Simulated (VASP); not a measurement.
## Ru: single point with r2SCAN

The system is Ru.

```
Ru
1.0
     2.69140    0.00000    0.00000
    -1.34570    2.33082    0.00000
     0.00000    0.00000    8.63610
Ru
4
Direct
  0.00000 0.00000 0.00000
  0.00000 0.00000 0.50000
  0.33333 0.66667 0.25000
  0.66667 0.33333 0.75000
```

| Property | Result |
| --- | --- |
| Program | VASP 6.6.1 |
| Task | single point |
| Functional | r2SCAN |
| Potentials or basis | VASP PAW PBE potentials, release 64 (Ru_pv) |
| Cutoff | 520 eV |
| k mesh | 18 × 18 × 5 |
| Occupations | fermi-dirac, width 0.05 eV |
| Spin | collinear spin, ferromagnetic start |
| Starting moments | [1.0, 1.0, 1.0, 1.0] μB |

The pressure is 1.4 GPa. The band gap on the k mesh is zero (filled and empty bands overlap) and the net moment is 0.00 μB per cell. The valence electrons inside the program's atomic spheres are Ru 12.68, 12.69 (each value once).

Stress tensor (GPa, compression positive):
```
0.94 0.00 0.00
0.00 0.94 0.00
0.00 0.00 2.43
```

Levels at points of the mesh, in eV from the Fermi level:
Spin up:
```
           k point  band 25  band 26  band 27  band 28  band 29  band 30  band 31  band 32
(0.00, 0.00, 0.00)    -2.31    -2.21    -2.21    -0.84    -0.84    -0.08    -0.08     0.63
(0.50, 0.00, 0.00)    -0.95     1.63     1.66     1.68     1.84     1.84     2.05     2.15
```
Spin down:
```csv
k point,band 26,band 27,band 28,band 29,band 30,band 31
"(0.00, 0.00, 0.00)",-2.21,-2.21,-0.84,-0.84,-0.08,-0.08
"(0.50, 0.00, 0.00)",1.63,1.66,1.68,1.84,1.84,2.05
```

Run time: 40 min on 1 thread of Oxide Virtual Turin-like Processor, with other jobs on the host, peak memory 0.38 GiB.

Caveat: an empty level that is flat over the whole mesh can mark a ghost state of the potentials, or a narrow d or f band; the PAW data sets were made with another functional, which shifts forces and pressure a little.
